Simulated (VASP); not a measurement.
# Si4O in VASP: single point with PBE+D3(BJ)

Aim: the single point of Si4O with PBE+D3(BJ).

Everything below comes from runs of VASP 6.6.1. Logs are shortened: lines on timing, memory, paths and dates and some standing lists are left out, and cuts for length are marked.

## Step 1: The cell of the first run

The cell holds a slab with vacuum, 5 atoms: a = 3.833 Å, b = 3.833 Å, c = 21.203 Å, α = 90.00°, β = 90.00°, γ = 90.00°.

## Step 2: Single point, PBE+D3(BJ), collinear spin, ferromagnetic start

File INCAR:

```
PREC = Accurate ; ENCUT = 520
EDIFF = 1E-7 ; ISMEAR = 0
SIGMA = 0.05 ; LREAL = F
LASPH = T ; NELM = 150
ALGO = Normal ; ISIF = 2
LWAVE = F ; LCHARG = F
ISPIN = 2 ; MAGMOM = 0 0 0 0 2
LORBIT = 11 ; LDIPOL = T
IDIPOL = 3 ; DIPOL = 0.5 0.5 0.326
GGA = PE ; IVDW = 12
NBANDS = 23
```

File KPOINTS:

```
regular mesh
0
Gamma
  7 7 1
```

File POSCAR:

```
Si4O
1.0
    3.8333442603      0.0000000000      0.0000000000
    0.0000000000      3.8333442603      0.0000000000
    0.0000000000      0.0000000000     21.2034818054
Si O
4 1
Direct
    0.0000000000      0.5000000000      0.1886482624
    0.0000000000      0.0000000000      0.2525666261
    0.5000000000      0.0000000000      0.3191936744
    0.5000000000      0.5000000000      0.3821769405
    0.5000000000      0.5000000000      0.4859334849
```

Potentials or basis: VASP PAW PBE potentials, release 64 (Si, O).

On the command line:

```bash
$ cat potpaw_PBE.64/Si/POTCAR potpaw_PBE.64/O/POTCAR > POTCAR
$ mpirun -np 1 vasp_std > vasp.out
```

OUTCAR:

```text
PREC = Accurate
   ENCUT = 520
   EDIFF = 1E-7
   ISMEAR = 0
   LREAL = F
   LASPH = T
   NELM = 150
   ISIF = 2
   ISPIN = 2
   LORBIT = 11
   GGA = PE
   IVDW = 12
 IVDW          = 12

 ion  position               nearest neighbor table
   1  0.000  0.500  0.189-   2 2.35   2 2.35
   2  0.000  0.000  0.253-   1 2.35   1 2.35   3 2.38   3 2.38
   3  0.500  0.000  0.319-   4 2.34   4 2.34   2 2.38   2 2.38
   4  0.500  0.500  0.382-   5 2.20   3 2.34   3 2.34
   5  0.500  0.500  0.486-   4 2.20

  LATTYP: Found a simple tetragonal cell.
 ALAT       =     3.8333442603
 C/A-ratio  =     5.5313273125

  Lattice vectors:

 A1 = (   3.8333442603,   0.0000000000,   0.0000000000)
 A2 = (   0.0000000000,   3.8333442603,   0.0000000000)
 A3 = (   0.0000000000,   0.0000000000,  21.2034818054)

Analysis of symmetry for initial positions (statically):
=====================================================================
 Subroutine PRICEL returns:
 Original cell was already a primitive cell.

 Routine SETGRP: Setting up the symmetry group for a
 simple tetragonal supercell.

 Subroutine GETGRP returns: Found  4 space group operations
 (whereof  4 operations were pure point group operations)
 out of a pool of 16 trial point group operations.

The static configuration has the point symmetry C_2v.

Analysis of symmetry for dynamics (positions and initial velocities):
=====================================================================
 Subroutine PRICEL returns:
 Original cell was already a primitive cell.

 Routine SETGRP: Setting up the symmetry group for a
 simple tetragonal supercell.

 Subroutine GETGRP returns: Found  4 space group operations
 (whereof  4 operations were pure point group operations)
 out of a pool of 16 trial point group operations.

The dynamic configuration has the point symmetry C_2v.

Analysis of structural, dynamic, and magnetic symmetry:
=====================================================================
 Subroutine PRICEL returns:
 Original cell was already a primitive cell.

 Routine SETGRP: Setting up the symmetry group for a
 simple tetragonal supercell.

 Subroutine GETGRP returns: Found  4 space group operations
 (whereof  4 operations were pure point group operations)
 out of a pool of 16 trial point group operations.

The overall configuration has the point symmetry C_2v.

 Subroutine INISYM returns: Found  4 space group operations
 (whereof  4 operations are pure point group operations),
 and found     1 'primitive' translations

----------------------------------------------------------------------------------------

                                     Primitive cell

  volume of cell :     311.5752

  direct lattice vectors                    reciprocal lattice vectors
     3.833344260  0.000000000  0.000000000     0.260868822  0.000000000  0.000000000
     0.000000000  3.833344260  0.000000000     0.000000000  0.260868822  0.000000000
     0.000000000  0.000000000 21.203481805     0.000000000  0.000000000  0.047162066

  length of vectors
     3.833344260  3.833344260 21.203481805     0.260868822  0.260868822  0.047162066

  position of ions in fractional coordinates (direct lattice)
     0.000000000  0.500000000  0.188648262
     0.000000000  0.000000000  0.252566626
     0.500000000  0.000000000  0.319193674
     0.500000000  0.500000000  0.382176941
     0.500000000  0.500000000  0.485933485

  ion indices of the primitive-cell ions
   primitive index   ion index
                 1           1
                 2           2
                 3           3
                 4           4
                 5           5

[... 29 lines left out ...]
  0.142857  0.000000  0.000000      2.000000
  0.000000  0.142857  0.000000      2.000000
  0.285714  0.000000  0.000000      2.000000
  0.000000  0.285714  0.000000      2.000000
  0.428571  0.000000  0.000000      2.000000
[... 8 lines left out ...]
 -0.285714  0.428571  0.000000      4.000000
  0.428571  0.428571  0.000000      4.000000
   k-points           NKPTS =     16   k-points in BZ     NKDIM =     16   number of bands    NBANDS=     23
   number of dos      NEDOS =    301   number of ions     NIONS =      5
   total plane-waves  NPLWV = 144000
   dimension x,y,z NGX =    30 NGY =   30 NGZ =  160
   dimension x,y,z NGXF=    60 NGYF=   60 NGZF=  320
   ions per type =               4   1
   NGX,Y,Z   is equivalent  to a cutoff of  13.01, 13.01, 12.54 a.u.
   NGXF,Y,Z  is equivalent  to a cutoff of  26.02, 26.02, 25.09 a.u.
 SYSTEM =  unknown system
   PREC   = accura    normal or accurate (medium, high low for compatibility)
   ISTART =      0    job   : 0-new  1-cont  2-samecut
   ICHARG =      2    charge: 1-file 2-atom 10-const
   ISPIN  =      2    spin polarized calculation?
   LNONCOLLINEAR =      F non collinear calculations
   LSORBIT =      F    spin-orbit coupling
   LASPH  =      T    aspherical Exc in radial PAW
   ENCUT  =  520.0 eV  38.22 Ry    6.18 a.u.   7.13  7.13 39.42*2*pi/ulx,y,z
   NELM   =    150;   NELMIN=  2; NELMDL= -5     # of ELM steps
   EDIFF  = 0.1E-06   stopping-criterion for ELM
   LREAL  =      F    real-space projection
   EDIFFG = 0.1E-05   stopping-criterion for IOM
   NSW    =      0    number of steps for IOM
   IBRION =     -1    ionic relax: 0-MD 1-quasi-New 2-CG
   NFREE  =      0    steps in history (QN), initial steepest desc. (CG)
   ISIF   =      2    stress and relaxation
   ISYM   =      2    0-nonsym 1-usesym 2-fastsym
   POTIM  = 0.5000    time-step for ionic-motion
   TEBEG  =    0.0;   TEEND  =   0.0 temperature during run
   PSTRESS=    0.0 pullay stress
   NELECT =      22.0000    total number of electrons
   NUPDOWN=      -1.0000    fix difference up-down
   EMIN   =  10.00;   EMAX   =-10.00  energy-range for DOS
   EFERMI =   0.00;   METHOD = LEGACY
   ISMEAR =     0;   SIGMA  =   0.05  broadening in eV -4-tet -1-fermi 0-gaus
   EFERMI_NEDOS =   21; number of points for ismear=-14 and -15
   IALGO  =     38    algorithm
   IMIX   =      4    mixing-type and parameters
     AMIX     =   0.40;   BMIX     =  1.00
     AMIX_MAG =   1.60;   BMIX_MAG =  1.00
  volume/ion in A,a.u.               =      62.32       420.52
  Fermi-wavevector in a.u.,A,eV,Ry     =   0.676646  1.278675  6.229423  0.457850
  Thomas-Fermi vector in A             =   1.754020
   LORBIT       =     11    0 simple, 1 ext, 2 COOP (PROOUT), +10 PAW based schemes
   GGA     = PE    functional components
   LHFCALC =     F    Hartree Fock is set to
   AEXX    =    0.0000 exact exchange contribution
   IVDW    =    12    specifies the selected vdW correction
   LEPSILON=     F    determine dielectric tensor
   LRPA    =     F    only Hartree local field effects (RPA)
 spin polarized calculation
 Gauss-broadening in eV      SIGMA  =   0.05
  energy-cutoff  :      520.00
  volume of cell :      311.58
 maximum number of plane-waves:      8422
 NGX is ok and might be reduce to    30

 dipolmoment           0.000000      0.000000     -0.076376 electrons x Angstroem

 number of electron      22.0000007 magnetization       0.7530510

 dipolmoment           0.000000      0.000000      0.225258 electrons x Angstroem

 Free energy of the ion-electron system (eV)
  ---------------------------------------------------
  ext. energy  EPLUGINS =         0.00000000
  ---------------------------------------------------
  free energy    TOTEN  =       -22.37684092 eV

  energy without entropy =      -22.37401324  energy(sigma->0) =      -22.37542708

 E-fermi :  -3.3237     XC(G=0):  -3.7117

 val. band max:       -3.3540206976   @ k =   0.4286   0.4286   0.0000
 cond. band min:      -3.2881574268   @ k =  -0.2857   0.4286   0.0000
 fundamental gap:      0.0658632708
 Fermi energy:        -3.3236649097

 spin component 1

 k-point     1 :       0.0000    0.0000    0.0000
  band No.  band energies     occupation
      1     -19.9595      1.00000
      2     -14.3935      1.00000
      3     -12.1924      1.00000
      4      -8.8647      1.00000
      5      -6.1237      1.00000
      6      -5.5956      1.00000
[... 405 lines left out ...]
     22       5.7700      0.00000
     23       5.9396      0.00000
 Fermi energy:        -3.3236649097

 spin component 2

 k-point     1 :       0.0000    0.0000    0.0000
  band No.  band energies     occupation
      1     -18.5866      1.00000
      2     -14.3972      1.00000
      3     -12.2025      1.00000
      4      -8.8733      1.00000
      5      -5.7989      1.00000
      6      -5.5157      1.00000
[... 405 lines left out ...]
     22       5.7565      0.00000
     23       5.9289      0.00000

------------------------ aborting loop because EDIFF is reached ----------------------------------------

 vacuum level on the upper side and lower side of the slab       (xc-potential included)         1.343        -1.361

 Edisp (eV)   -0.98157

 E8    (eV) :    -0.4180

  FORCE on cell =-STRESS in cart. coord.  units (eV):
  Direction    XX          YY          ZZ          XY          YZ          ZX
  --------------------------------------------------------------------------------------
  -------------------------------------------------------------------------------------
  Total      -3.67986    -0.42861   -11.06779     0.00000     0.00000     0.00000
  in kB     -18.92255    -2.20400   -56.91263     0.00000     0.00000     0.00000
  external pressure =      -26.01 kB  Pullay stress =        0.00 kB

 VOLUME and BASIS-vectors are now :
 -----------------------------------------------------------------------------
  energy-cutoff  :      520.00
  volume of cell :      311.58
      direct lattice vectors                 reciprocal lattice vectors
     3.833344260  0.000000000  0.000000000     0.260868822  0.000000000  0.000000000
     0.000000000  3.833344260  0.000000000     0.000000000  0.260868822  0.000000000
     0.000000000  0.000000000 21.203481805     0.000000000  0.000000000  0.047162066

 POSITION                                       TOTAL-FORCE (eV/Angst)
 -----------------------------------------------------------------------------------
      0.00000      1.91667      4.00000         0.000000      0.000000     -0.158383
      0.00000      0.00000      5.35529         0.000000      0.000000      0.338896
      1.91667      0.00000      6.76802         0.000000      0.000000      0.306456
      1.91667      1.91667      8.10348         0.000000      0.000000      4.220761
      1.91667      1.91667     10.30348         0.000000      0.000000     -4.707729
 -----------------------------------------------------------------------------------
    total drift:                                0.000000      0.000000      0.000092

  FREE ENERGIE OF THE ION-ELECTRON SYSTEM (eV)
  ---------------------------------------------------
  free  energy   TOTEN  =       -23.3584083683 eV

  energy  without entropy=      -23.3555806910  energy(sigma->0) =      -23.35699453

 vacuum level on the upper side and lower side of the slab         4.907         2.131

 total charge

# of ion       s       p       d       tot
------------------------------------------
    1        0.862   0.723   0.000   1.585
    2        0.772   0.897   0.000   1.669
    3        0.767   0.901   0.000   1.669
    4        0.799   0.721   0.000   1.519
    5        1.616   3.019   0.000   4.635
--------------------------------------------------
tot          4.816   6.261   0.000  11.077

 magnetization (x)

# of ion       s       p       d       tot
------------------------------------------
    1       -0.002  -0.002   0.000  -0.004
    2       -0.000  -0.005   0.000  -0.005
    3       -0.002   0.006   0.000   0.005
    4       -0.008  -0.040   0.000  -0.048
    5        0.006   0.694   0.000   0.700
--------------------------------------------------
tot         -0.006   0.653   0.000   0.647
```

It took 13 min on 1 thread of Intel Xeon 6975P-C (Granite Rapids), shared host; peak memory 0.58 GiB.

What came out:

```
Free energy                                           : -23.3584 eV
Largest force                                         : 4.708 eV/Å
Net moment                                            : 0.75 μB per cell
Site moments                                          : Si -0.00, -0.01, +0.01, -0.05; O +0.70 μB
Valence electrons inside the program's atomic spheres : Si 1.58, 1.67, 1.52 (each value once); O 4.63
Dispersion energy per atom                            : -0.196 eV
```

Forces on the atoms (eV/Å):
```
Si   0.000  0.000 -0.158
Si   0.000  0.000  0.339
Si   0.000  0.000  0.306
Si   0.000  0.000  4.221
O    0.000  0.000 -4.708
```
